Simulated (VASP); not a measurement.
**Cu2O: relaxation of the atoms with r2SCAN**

Cu2O:

```
Cu O
1.0
     4.24449    0.00000    0.00000
     0.00000    4.24449    0.00000
     0.00000    0.00000    4.24449
Cu O
4 2
Direct
  0.25000 0.25000 0.25000
  0.25000 0.75000 0.75000
  0.75000 0.75000 0.25000
  0.75000 0.25000 0.75000
  0.00000 0.00000 0.00000
  0.50000 0.50000 0.50000
```

```yaml
Program: VASP 6.6.1
Task: relaxation of the atoms
Functional: r2SCAN
Potentials_or_basis: VASP PAW PBE potentials, release 64 (Cu, O)
Cutoff: 580 eV
k_mesh: 8 × 8 × 8
Occupations: fermi-dirac, width 0.02 eV
Spin: no spin polarisation
Dipole_correction: no
Further_INCAR_settings: ALGO = Normal; EDIFF = 1e-07; IBRION = 2; EDIFFG = -0.01; NSW = 50
```

```yaml
Pressure_after_relaxing: 1.1 GPa
Band_gap_on_the_k_mesh: 0.79 eV
```

Final structure:
```
Cu O
1.0
     4.24449    0.00000    0.00000
     0.00000    4.24449    0.00000
     0.00000    0.00000    4.24449
Cu O
4 2
Direct
  0.25000 0.25000 0.25000
  0.25000 0.75000 0.75000
  0.75000 0.75000 0.25000
  0.75000 0.25000 0.75000
  0.00000 0.00000 0.00000
  0.50000 0.50000 0.50000
```

Levels at points of the mesh, in eV from the valence-band top:
```csv
k point,band 24,band 25,band 26,band 27,band 28,band 29,band 30,band 31,band 32,band 33
"(0.00, 0.00, 0.00)",-1.68,-1.68,0.00,0.00,0.00,0.79,1.47,1.47,8.53,8.53
"(0.50, 0.00, 0.00)",-1.80,-1.30,-1.30,-0.38,-0.38,2.55,2.55,4.53,4.53,7.96
"(0.50, 0.50, 0.00)",-1.58,-1.31,-1.31,-0.67,-0.67,2.21,2.21,4.19,4.19,7.27
"(0.50, 0.50, 0.50)",-1.73,-0.94,-0.60,-0.60,-0.60,2.73,2.73,2.73,5.30,5.30
```

Wall time 100 s on 4 MPI ranks on Intel(R) Xeon(R) Platinum 8259CL CPU @ 2.50GHz (Skylake/Cascade Lake), on a shared host, peak memory 0.26 GiB a rank.

Caveat: the relaxation stopped at its first step, so nothing moved; semilocal functionals underestimate gaps, and a narrow one can read as zero; the PAW data sets were made with another functional, which shifts forces and pressure a little. r2SCAN opens gaps a little over a GGA but as a rule still falls short of measured ones.
